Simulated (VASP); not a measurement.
# CuCl (R3m) in VASP: settings compared, part 2 of 2

VASP 6.6.1.

## 6. Single point, LDA, collinear spin, zero start

The input, INCAR:

```
SYSTEM = CuCl
  ALGO = Normal
  EDIFF = 1E-6
  ENCUT = 600
  GGA = CA
  GGA_COMPAT = .False.
  ISIF = 2
  ISMEAR = 0
  ISPIN = 2
  ISYM = 0
  LASPH = .True.
  LCHARG = .True.
  LELF = .True.
  LMAXMIX = 4
  LORBIT = 11
  LREAL = .False.
  LVHAR = .True.
  LWAVE = .False.
  MAGMOM = 0 0
  NBANDS = 20
  NELM = 200
  PREC = Accurate
  SIGMA = 0.1
```

The input, KPOINTS:

```
k-points
0
Gamma
  2 1 4
  0 0 0
```

The input, POSCAR:

```
CuCl
1.0
    1.9052976451      1.1000241083      3.0543332198
   -1.9052976451      1.1000241083      3.0543332198
    0.0000000000     -2.2000482165      3.0543332198
Cu Cl
1 1
Direct
    0.0113060300      0.0113060300      0.0113060300
    0.7556926400      0.7556926400      0.7556926400
```

Potentials or basis: VASP PAW LDA potentials, release 64 (Cu, Cl).

The run is started by

```console
> cat potpaw_LDA.64/Cu/POTCAR potpaw_LDA.64/Cl/POTCAR > POTCAR
> mpirun -np 1 vasp_std > vasp.out
```

OUTCAR:

```text
SYSTEM = CuCl
   EDIFF = 1E-6
   ENCUT = 600
   GGA = CA
   ISIF = 2
   ISMEAR = 0
   ISPIN = 2
   ISYM = 0
   LASPH = .True.
   LORBIT = 11
   LREAL = .False.
   NELM = 200
   PREC = Accurate

 ion  position               nearest neighbor table
   1  0.011  0.011  0.011-   2 2.31   2 2.31   2 2.31   2 2.34
   2  0.756  0.756  0.756-   1 2.31   1 2.31   1 2.31   1 2.34

IMPORTANT INFORMATION: All symmetrisations will be switched off!
NOSYMM: (Re-)initialisation of all symmetry stuff for point group C_1.

----------------------------------------------------------------------------------------

[... 445 lines left out ...]
  energy-cutoff  :      600.00
  volume of cell :       38.41
      direct lattice vectors                 reciprocal lattice vectors
     1.905297645  1.100024108  3.054333220     0.262426189  0.151511831  0.109134567
    -1.905297645  1.100024108  3.054333220    -0.262426189  0.151511831  0.109134567
     0.000000000 -2.200048216  3.054333220     0.000000000 -0.303023662  0.109134567

 POSITION                                       TOTAL-FORCE (eV/Angst)
 -----------------------------------------------------------------------------------
      0.00000      0.00000      0.10360         1.150453     -0.908297      1.141041
      0.00000      0.00000      6.92441        -1.150453      0.908297     -1.141041
 -----------------------------------------------------------------------------------
    total drift:                                0.000187     -0.000238      0.000288

  FREE ENERGIE OF THE ION-ELECTRON SYSTEM (eV)
  ---------------------------------------------------
  free  energy   TOTEN  =        -6.1872834580 eV

  energy  without entropy=       -6.1868455854  energy(sigma->0) =       -6.18706452

 total charge

# of ion       s       p       d       tot
------------------------------------------
    1        0.265   0.261   9.410   9.936
    2        1.546   3.597   0.000   5.143
--------------------------------------------------
tot          1.811   3.858   9.410  15.078

 magnetization (x)

# of ion       s       p       d       tot
------------------------------------------
    1       -0.000   0.000  -0.000  -0.000
    2       -0.000  -0.000   0.000  -0.000
--------------------------------------------------
tot         -0.000  -0.000  -0.000  -0.000
```

OSZICAR:

```text
N       E                     dE             d eps       ncg     rms          rms(c)
DAV:   1     0.130669362580E+03    0.13067E+03   -0.89390E+03   516   0.128E+03
DAV:   2     0.667028721747E+01   -0.12400E+03   -0.11042E+03   500   0.268E+02
DAV:   3    -0.630553785789E+01   -0.12976E+02   -0.12544E+02   568   0.831E+01
DAV:   4    -0.662608809286E+01   -0.32055E+00   -0.31900E+00   576   0.121E+01
DAV:   5    -0.663415866174E+01   -0.80706E-02   -0.80689E-02   588   0.211E+00    0.121E+01
DAV:   6    -0.665488138946E+01   -0.20723E-01   -0.35136E+00   644   0.477E+01    0.512E+00
DAV:   7    -0.619860060797E+01    0.45628E+00   -0.12551E+00   548   0.348E+01    0.251E+00
DAV:   8    -0.619163683095E+01    0.69638E-02   -0.55779E-02   644   0.190E+00    0.149E+00
DAV:   9    -0.618728097583E+01    0.43559E-02   -0.47499E-03   668   0.943E-01    0.159E-01
DAV:  10    -0.618726186147E+01    0.19114E-04   -0.87503E-04   704   0.628E-01    0.514E-02
DAV:  11    -0.618727791258E+01   -0.16051E-04   -0.75834E-05   568   0.741E-02    0.352E-02
DAV:  12    -0.618728256664E+01   -0.46541E-05   -0.61425E-06   636   0.480E-02    0.152E-02
DAV:  13    -0.618728345803E+01   -0.89138E-06   -0.39528E-06   584   0.227E-02
   1 F= -.61872835E+01 E0= -.61870645E+01  d E =-.437873E-03  mag=    -0.0000
```

stdout:

```text
POSCAR found type information on POSCAR CuCl
 POSCAR found :  2 types and       2 ions
 scaLAPACK will be used
 LDA part: xc-table for (Slater(with rela. corr.)+CA(PZ))
 , standard interpolation
 -----------------------------------------------------------------------------
|                                                                             |
|           W    W    AA    RRRRR   N    N  II  N    N   GGGG   !!!           |
|           W    W   A  A   R    R  NN   N  II  NN   N  G    G  !!!           |
|           W    W  A    A  R    R  N N  N  II  N N  N  G       !!!           |
|           W WW W  AAAAAA  RRRRR   N  N N  II  N  N N  G  GGG   !            |
|           WW  WW  A    A  R   R   N   NN  II  N   NN  G    G                |
|           W    W  A    A  R    R  N    N  II  N    N   GGGG   !!!           |
|                                                                             |
|     Your reciprocal lattice and k-lattice belong to different lattice       |
|     classes:                                                                |
|                                                                             |
|        The reciprocal lattice is rhombohedral (trigonal),                   |
|        whereas your k-lattice is triclinic.                                 |
|                                                                             |
|     Results are often still useful ...                                      |
|                                                                             |
 -----------------------------------------------------------------------------

 POSCAR, INCAR and KPOINTS ok, starting setup
 FFT: planning ... GRIDC
 FFT: planning ... GRID_SOFT
 FFT: planning ... GRID
 WAVECAR not read
 entering main loop
```

It took 27 s on 1 thread of Intel Xeon 8259CL, shared host; peak memory 0.15 GiB.

What came out:

```
Free energy                                           : -6.1873 eV
Pressure                                              : 4.8 GPa
Largest force                                         : 1.858 eV/Å
Band gap on the k mesh                                : 0.38 eV, direct
Net moment                                            : 0.00 μB per cell
Valence electrons inside the program's atomic spheres : Cu 9.94; Cl 5.14
```

Forces in eV/Å, atoms in the order of the input:
```
Cu   1.150 -0.908  1.141
Cl  -1.150  0.908 -1.141
```

Stress tensor (GPa, compression positive):
```
 5.58 -4.97 -1.97
-4.97 -1.98  1.78
-1.97  1.78 10.88
```

Caveat: the k points lie up to 2.02 Å⁻¹ apart; forces of over 1 eV/Å act on the atoms, so gaps and moduli don't describe the material at rest.

## 7. Single point, PBE

The input, INCAR:

```
ALGO = Normal
EDIFF = 1E-6
ENCUT = 600
GGA = PE
GGA_COMPAT = False
ISIF = 2
ISMEAR = -1
ISYM = 0
LASPH = True
LCHARG = False
LREAL = False
LWAVE = False
NBANDS = 16
NELM = 120
PREC = Accurate
SIGMA = 0.051703999572871064
```

The input, KPOINTS:

```
Automatic mesh
0
Gamma
  3 3 3
  0 0 0.5
```

POSCAR is that of step 6.

Potentials or basis: VASP PAW PBE potentials, release 64 (Cu, Cl).

The run is started by

```console
> cat potpaw_PBE.64/Cu/POTCAR potpaw_PBE.64/Cl/POTCAR > POTCAR
> mpirun -np 1 vasp_std > vasp.out
```

It took 57 s on 1 thread of Intel Xeon 8259CL, shared host; peak memory 0.18 GiB.

The run converged. Its results:

* Free energy: -6.3310 eV
* Pressure: 2.2 GPa
* Largest force: 0.008 eV/Å
* Band gap on the k mesh: 1.77 eV, direct

Forces in eV/Å, atoms in the order of the input:
```
Cu   0.000  0.000  0.008
Cl   0.000  0.000 -0.008
```

Stress tensor (GPa, compression positive):
```
1.95 0.00 0.00
0.00 1.95 0.00
0.00 0.00 2.64
```

Levels at points of the mesh, in eV from the valence-band top:
| k point | band 7 | band 8 | band 9 | band 10 | band 11 | band 12 |
| --- | --- | --- | --- | --- | --- | --- |
| (0.00, 0.00, 0.50) | -1.32 | -0.52 | -0.44 | 3.14 | 7.03 | 7.34 |
| (0.00, 0.50, 0.00) | -1.32 | -0.52 | -0.44 | 3.14 | 7.03 | 7.34 |
| (0.50, 0.00, 0.00) | -1.32 | -0.52 | -0.44 | 3.14 | 7.03 | 7.34 |

Caveat: the k points lie up to 0.67 Å⁻¹ apart.

## 8. Summary

```csv
level,potentials or basis,spin,cell,k mesh,smearing,gap on the mesh (eV),pressure (GPa),largest force (eV/Å)
PBE,"VASP PAW PBE potentials, release 64 (Cu, Cl)",off,"a = 3.764 Å, angles 60.8°, 2 atoms",5 × 2 × 1,gaussian 0.1 eV,0.54,11.7,1.87
PBE,"VASP PAW PBE potentials, release 64 (Cu, Cl)",off,"a = 3.764 Å, angles 60.8°, 2 atoms",3 × 3 × 3,gaussian 0.47 eV,0.62,3.1,0.02
PBEsol,"VASP PAW PBE potentials, release 64 (Cu, Cl)",off,"a = 3.789 Å, angles 60.8°, 2 atoms",3 × 3 × 3,methfessel-paxton 0.021 eV,0.42,-2.2,0.01
LDA,"VASP PAW LDA potentials, release 64 (Cu, Cl)","collinear, zero start","a = 3.764 Å, angles 60.8°, 2 atoms",2 × 1 × 4,gaussian 0.1 eV,0.38,4.8,1.86
PBE,"VASP PAW PBE potentials, release 64 (Cu, Cl)",off,"a = 3.764 Å, angles 60.8°, 2 atoms","3 × 3 × 3, shifted",fermi-dirac 0.051704 eV,1.77,2.2,0.01
```

Alike in all rows: task single point; cutoff (eV) 600.

Caveats: all runs use coarse meshes; forces of over 1 eV/Å act on the atoms, so gaps and moduli don't describe the material at rest (some runs); the PAW data sets were made with another functional, which shifts forces and pressure a little (some runs).

Absolute energies hang on the potentials; compare differences alone.
